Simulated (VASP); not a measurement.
# Eu (Im-3m) in VASP: single point with PBE

Aim: the single point of Eu with PBE.

Program: VASP 6.6.1. These are calculated values, not measurements. Logs are shortened: lines on timing, memory, paths and dates and some standing lists are left out, and cuts for length are marked.

### Step 1. The cell of the first run

The structure is cubic, space group Im-3m (No. 229). The conventional cell has a = 4.667 Å, b = 4.667 Å, c = 4.667 Å, α = 90.00°, β = 90.00°, γ = 90.00°. Eu (site symmetry m-3m) has 14 Eu at 4.04 to 4.67 Å within 5.3 Å.

### Step 2. Single point, PBE (50.81 Å³/atom)

The input, INCAR:

```
ALGO     = All            # electronic algorithm
EDIFF    = 1E-6           # SCF threshold, eV
ENCUT    = 690            # plane-wave cutoff, eV
GGA      = PE             # functional
GGA_COMPAT= F            
ISEARCH  = 1            
ISIF     = 2              # what is computed and relaxed
ISMEAR   = -1             # smearing method
KPAR     = 4            
LASPH    = T              # aspherical terms in the spheres
LCHARG   = F              # write CHGCAR
LMAXMIX  = 6              # l up to which the mixer works
LREAL    = F              # projectors in reciprocal space
LWAVE    = F              # write WAVECAR
NBANDS   = 14             # bands
NELM     = 300            # most SCF steps
PREC     = Accurate       # precision mode
SIGMA    = 0.05           # smearing width, eV
```

The input, KPOINTS:

```
k-points
0
Gamma
  10 10 10
```

The input, POSCAR:

```
Eu
1.0
   -2.3333061070      2.3333061070      2.3333061070
    2.3333061070     -2.3333061070      2.3333061070
    2.3333061070      2.3333061070     -2.3333061070
Eu
1
Direct
    0.0000000000      0.0000000000      0.0000000000
```

Potentials or basis: VASP PAW PBE potentials, release 64 (Eu).

On the command line:

```console
> cat potpaw_PBE.64/Eu/POTCAR > POTCAR
> mpirun -np 4 vasp_std > vasp.out
```

OUTCAR:

```text
EDIFF = 1E-6
   ENCUT = 690
   GGA = PE
   ISIF = 2
   ISMEAR = -1
   LASPH = T
   LREAL = F
   NELM = 300
   PREC = Accurate

 ion  position               nearest neighbor table
   1  0.000  0.000  0.000-

  LATTYP: Found a body centered cubic cell.
 ALAT       =     4.6666122140

  Lattice vectors:

 A1 = (  -2.3333061070,   2.3333061070,   2.3333061070)
 A2 = (   2.3333061070,  -2.3333061070,   2.3333061070)
 A3 = (   2.3333061070,   2.3333061070,  -2.3333061070)

Analysis of symmetry for initial positions (statically):
=====================================================================
 Subroutine PRICEL returns:
 Original cell was already a primitive cell.

 Routine SETGRP: Setting up the symmetry group for a
 body centered cubic supercell.

 Subroutine GETGRP returns: Found 48 space group operations
 (whereof 48 operations were pure point group operations)
 out of a pool of 48 trial point group operations.

The static configuration has the point symmetry O_h .

Analysis of symmetry for dynamics (positions and initial velocities):
=====================================================================
 Subroutine PRICEL returns:
 Original cell was already a primitive cell.

 Routine SETGRP: Setting up the symmetry group for a
 body centered cubic supercell.

 Subroutine GETGRP returns: Found 48 space group operations
 (whereof 48 operations were pure point group operations)
 out of a pool of 48 trial point group operations.

The dynamic configuration has the point symmetry O_h .

 Subroutine INISYM returns: Found 48 space group operations
 (whereof 48 operations are pure point group operations),
 and found     1 'primitive' translations

----------------------------------------------------------------------------------------

                                     Primitive cell

  volume of cell :      50.8130

  direct lattice vectors                    reciprocal lattice vectors
    -2.333306107  2.333306107  2.333306107     0.000000000  0.214288215  0.214288215
     2.333306107 -2.333306107  2.333306107     0.214288215  0.000000000  0.214288215
     2.333306107  2.333306107 -2.333306107     0.214288215  0.214288215  0.000000000

  length of vectors
     4.041404727  4.041404727  4.041404727     0.303049299  0.303049299  0.303049299

  position of ions in fractional coordinates (direct lattice)
     0.000000000  0.000000000  0.000000000

  ion indices of the primitive-cell ions
   primitive index   ion index
                 1           1

----------------------------------------------------------------------------------------

 KPOINTS: k-points

Automatic generation of k-mesh.
 Grid dimensions read from file:
 generate k-points for:   10   10   10

 Generating k-lattice:

  Cartesian coordinates                     Fractional coordinates (reciprocal lattice)
     0.000000000  0.021428821  0.021428821     0.100000000  0.000000000  0.000000000
     0.021428821  0.000000000  0.021428821     0.000000000  0.100000000  0.000000000
     0.021428821  0.021428821  0.000000000     0.000000000  0.000000000  0.100000000

  Length of vectors
     0.030304930  0.030304930  0.030304930

  Shift w.r.t. Gamma in fractional coordinates (k-lattice)
     0.000000000  0.000000000  0.000000000

 Subroutine IBZKPT returns following result:
 ===========================================

 Found     47 irreducible k-points:

 Following reciprocal coordinates:
            Coordinates               Weight
  0.000000  0.000000  0.000000      1.000000
  0.100000  0.000000  0.000000     12.000000
  0.200000  0.000000  0.000000     12.000000
  0.300000  0.000000  0.000000     12.000000
  0.400000  0.000000  0.000000     12.000000
  0.500000  0.000000  0.000000      6.000000
[... 16 lines left out ...]
  0.300000  0.300000  0.100000      8.000000
 -0.300000  0.300000  0.100000     24.000000
 [... further k-points ...]
   k-points           NKPTS =     47   k-points in BZ     NKDIM =     47   number of bands    NBANDS=     14
   number of dos      NEDOS =    301   number of ions     NIONS =      1
   total plane-waves  NPLWV =  46656
   dimension x,y,z NGX =    36 NGY =   36 NGZ =   36
   dimension x,y,z NGXF=    72 NGYF=   72 NGZF=   72
   ions per type =               1
   NGX,Y,Z   is equivalent  to a cutoff of  14.81, 14.81, 14.81 a.u.
   NGXF,Y,Z  is equivalent  to a cutoff of  29.62, 29.62, 29.62 a.u.
 SYSTEM =  unknown system
   PREC   = accura    normal or accurate (medium, high low for compatibility)
   ISTART =      0    job   : 0-new  1-cont  2-samecut
   ICHARG =      2    charge: 1-file 2-atom 10-const
   ISPIN  =      1    spin polarized calculation?
   LNONCOLLINEAR =      F non collinear calculations
   LSORBIT =      F    spin-orbit coupling
   LASPH  =      T    aspherical Exc in radial PAW
   ENCUT  =  690.0 eV  50.71 Ry    7.12 a.u.   8.66  8.66  8.66*2*pi/ulx,y,z
   NELM   =    300;   NELMIN=  2; NELMDL= -5     # of ELM steps
   EDIFF  = 0.1E-05   stopping-criterion for ELM
   LREAL  =      F    real-space projection
   EDIFFG = 0.1E-04   stopping-criterion for IOM
   NSW    =      0    number of steps for IOM
   IBRION =     -1    ionic relax: 0-MD 1-quasi-New 2-CG
   NFREE  =      0    steps in history (QN), initial steepest desc. (CG)
   ISIF   =      2    stress and relaxation
   ISYM   =      2    0-nonsym 1-usesym 2-fastsym
   POTIM  = 0.5000    time-step for ionic-motion
   TEBEG  =    0.0;   TEEND  =   0.0 temperature during run
   PSTRESS=    0.0 pullay stress
   NELECT =      17.0000    total number of electrons
   NUPDOWN=      -1.0000    fix difference up-down
   EMIN   =  10.00;   EMAX   =-10.00  energy-range for DOS
   EFERMI =   0.00;   METHOD = LEGACY
   ISMEAR =    -1;   SIGMA  =   0.05  broadening in eV -4-tet -1-fermi 0-gaus
   EFERMI_NEDOS =   21; number of points for ismear=-14 and -15
   IALGO  =     58    algorithm
   IMIX   =      4    mixing-type and parameters
     AMIX     =   0.40;   BMIX     =  1.00
     AMIX_MAG =   1.60;   BMIX_MAG =  1.00
  volume/ion in A,a.u.               =      50.81       342.90
  Fermi-wavevector in a.u.,A,eV,Ry     =   1.136491  2.147657 17.573453  1.291612
  Thomas-Fermi vector in A             =   2.273196
   LORBIT       =      0    0 simple, 1 ext, 2 COOP (PROOUT), +10 PAW based schemes
   GGA     = PE    functional components
   LHFCALC =     F    Hartree Fock is set to
   AEXX    =    0.0000 exact exchange contribution
   IVDW    =     0    specifies the selected vdW correction
   LEPSILON=     F    determine dielectric tensor
   LRPA    =     F    only Hartree local field effects (RPA)
 non-spin polarized calculation
  energy-cutoff  :      690.00
  volume of cell :       50.81
 maximum number of plane-waves:      2110
   NGX = 17   NGY = 17   NGZ = 17

 number of electron      16.9999993 magnetization

 Free energy of the ion-electron system (eV)
  ---------------------------------------------------
  ext. energy  EPLUGINS =         0.00000000
  ---------------------------------------------------
  free energy    TOTEN  =        -3.98167440 eV

  energy without entropy =       -3.74088591  energy(sigma->0) =       -3.86128015

 E-fermi :   1.3970     XC(G=0):  -8.2073

 val. band max:        1.3832415954   @ k =   0.5000   0.5000   0.4000
 cond. band min:       1.4009455772   @ k =  -0.4000   0.5000   0.3000
 fundamental gap:      0.0177039817
 Fermi energy:         1.3970222138

 k-point     1 :       0.0000    0.0000    0.0000
  band No.  band energies     occupation
      1     -39.9002      2.00000
      2     -18.7172      2.00000
      3     -18.7172      2.00000
      4     -18.7172      2.00000
      5      -2.3444      2.00000
      6       1.2101      1.95652
      7       1.2101      1.95647
      8       1.2102      1.95640
      9       1.5086      0.20736
     10       1.5086      0.20732
     11       1.5088      0.20687
     12       1.7230      0.00316
     13       3.3212      0.00000
     14       3.3212      0.00000

 k-point     2 :       0.1000    0.0000    0.0000
  band No.  band energies     occupation
      1     -39.8988      2.00000
      2     -18.7407      2.00000
      3     -18.7250      2.00000
      4     -18.7172      2.00000
      5      -2.1548      2.00000
      6       1.2098      1.95681
      7       1.2129      1.95416
      8       1.2159      1.95137
      9       1.4997      0.24289
     10       1.5045      0.22329
     11       1.5051      0.22093
     12       1.7062      0.00442
     13       3.1903      0.00000
     14       3.2566      0.00000

 k-point     3 :       0.2000    0.0000    0.0000
  band No.  band energies     occupation
      1     -39.8950      2.00000
      2     -18.8014      2.00000
      3     -18.7453      2.00000
      4     -18.7171      2.00000
      5      -1.6189      2.00000
      6       1.2100      1.95655
      7       1.2201      1.94721
      8       1.2335      1.93155
      9       1.4789      0.34639
     10       1.4943      0.26683
     11       1.4963      0.25772
     12       1.6760      0.00807
     13       2.8786      0.00000
     14       2.9259      0.00000
[... 324 lines left out ...]
 k-point    23 :       0.3000    0.3000    0.1000
  band No.  band energies     occupation
      1     -39.8842      2.00000
      2     -18.8672      2.00000
      3     -18.8672      2.00000
      4     -18.7669      2.00000
      5       1.2689      1.86107
      6       1.2741      1.85179
      7       1.2742      1.85167
      8       1.3246      1.64102
      9       1.4461      0.57418
     10       1.4462      0.57335
     11       1.5756      0.05834
     12       1.6370      0.01716
     13       1.7344      0.00236
     14       1.7344      0.00236

 k-point    24 :      -0.3000    0.3000    0.1000
  band No.  band energies     occupation
      1     -39.8891      2.00000
      2     -18.8716      2.00000
      3     -18.7787      2.00000
      4     -18.7352      2.00000
      5      -0.6862      2.00000
      6       1.1964      1.96668
      7       1.2500      1.90597
      8       1.2686      1.86636
      9       1.4517      0.53009
     10       1.4792      0.34463
     11       1.4793      0.34419
     12       1.6352      0.01811
     13       2.4508      0.00000
     14       2.7143      0.00000

 [... further k-points ...]

------------------------ aborting loop because EDIFF is reached ----------------------------------------

  FORCE on cell =-STRESS in cart. coord.  units (eV):
  Direction    XX          YY          ZZ          XY          YZ          ZX
  --------------------------------------------------------------------------------------
  -------------------------------------------------------------------------------------
  Total       -1.4908148     -1.4908148     -1.4908148      0.0000000      0.0000000     -0.0000000
  in kB      -47.0066309    -47.0066309    -47.0066309      0.0000000      0.0000000     -0.0000000
  external PRESSURE =     -47.0066309 kB  Pullay stress =       0.0000000 kB

 VOLUME and BASIS-vectors are now :
 -----------------------------------------------------------------------------
  energy-cutoff  :      690.00
  volume of cell :       50.81
      direct lattice vectors                 reciprocal lattice vectors
    -2.333306107  2.333306107  2.333306107     0.000000000  0.214288215  0.214288215
     2.333306107 -2.333306107  2.333306107     0.214288215  0.000000000  0.214288215
     2.333306107  2.333306107 -2.333306107     0.214288215  0.214288215  0.000000000

 POSITION                                       TOTAL-FORCE (eV/Angst)
 -----------------------------------------------------------------------------------
      0.00000      0.00000      0.00000        -0.000000      0.000000      0.000000
 -----------------------------------------------------------------------------------
    total drift:                               -0.000000      0.000000     -0.000000

  FREE ENERGIE OF THE ION-ELECTRON SYSTEM (eV)
  ---------------------------------------------------
  free  energy   TOTEN  =        -3.9816744011 eV

  energy  without entropy=       -3.7409419241  energy(sigma->0) =       -3.86130816
```

It took 1.8 min on 4 MPI ranks of Intel Xeon Platinum 8259CL at 2.50GHz (Skylake/Cascade Lake), shared host; peak memory 0.28 GiB.

What came out:

- Free energy: -3.9817 eV
- Pressure: -4.7 GPa
- Band gap on the k mesh: zero (an odd number of electrons rules out a gap without spin polarisation)

Levels at points of the mesh, in eV from the Fermi level:
| k point | band 6 | band 7 | band 8 | band 9 | band 10 | band 11 |
| --- | --- | --- | --- | --- | --- | --- |
| (0.00, 0.00, 0.00) | -0.19 | -0.19 | -0.19 | 0.11 | 0.11 | 0.11 |
| (0.50, 0.00, 0.00) | -0.16 | -0.14 | -0.08 | 0.05 | 0.08 | 0.08 |
| (0.50, 0.50, 0.50) | -0.47 | -0.05 | -0.05 | -0.05 | 0.02 | 0.02 |

Caveat: the cell stands under tension; spin-orbit coupling is left out, which moves the levels of the heavy elements; semilocal functionals describe open f shells poorly, which spoils levels, moments and volumes. Spin polarisation is off, so any magnetic state and its effect on volume and gap are missing.
